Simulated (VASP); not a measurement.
Input of a VASP 6.6.1 run:

INCAR

```
SYSTEM = ThTe
ALGO     = Normal         ! electronic algorithm
EDIFF    = 1E-7           ! SCF threshold, eV
EDIFFG   = -0.01          ! ionic threshold
ENCUT    = 500            ! plane-wave cutoff, eV
GGA_COMPAT= .FALSE.      
IBRION   = 2              ! ionic algorithm
ISIF     = 4              ! what is computed and relaxed
ISMEAR   = 0              ! smearing method
LASPH    = .TRUE.         ! aspherical terms in the spheres
LCHARG   = .FALSE.        ! write CHGCAR
LMAXMIX  = 6              ! l up to which the mixer works
LREAL    = .FALSE.        ! projectors in reciprocal space
LWAVE    = .FALSE.        ! write WAVECAR
NELM     = 200            ! most SCF steps
NELMIN   = 4            
NSW      = 60             ! ionic steps
PREC     = Accurate       ! precision mode
SIGMA    = 0.05           ! smearing width, eV
```

The input KPOINTS:

```
k-points
0
G
  8 8 4
  0 0 0
```

The input POSCAR:

```
ThTe
1.0
    3.8160245670      0.0000000000      0.0000000000
    0.0000000000      3.8160245670      0.0000000000
    0.0000000000      0.0000000000      9.7314735946
Th Te
2 2
Direct
    0.0000000000      0.5000000000      0.0000000000
    0.5000000000      0.0000000000      0.5000000000
    0.0000000000      0.0000000000      0.2500000000
    0.0000000000      0.0000000000      0.7500000000
```

Potentials or basis: VASP PAW LDA potentials, release 64 (Th, Te).

Command:

```bash
$ cat potpaw_LDA.64/Th/POTCAR potpaw_LDA.64/Te/POTCAR > POTCAR
$ mpirun -np 1 vasp_std > vasp.out
```

(1) What does it give for the band gap on the k mesh?

Answers

(1) zero (bands 18 and 19 overlap by 1.24 eV).

Caveat: spin-orbit coupling is left out, which moves the levels of the heavy elements.

Run time: the LDA cell relaxation behind this (4 atoms in its input) took 5.2 min of wall time on one MPI rank of Intel Xeon 8259CL. The host was shared, so the time is rough.
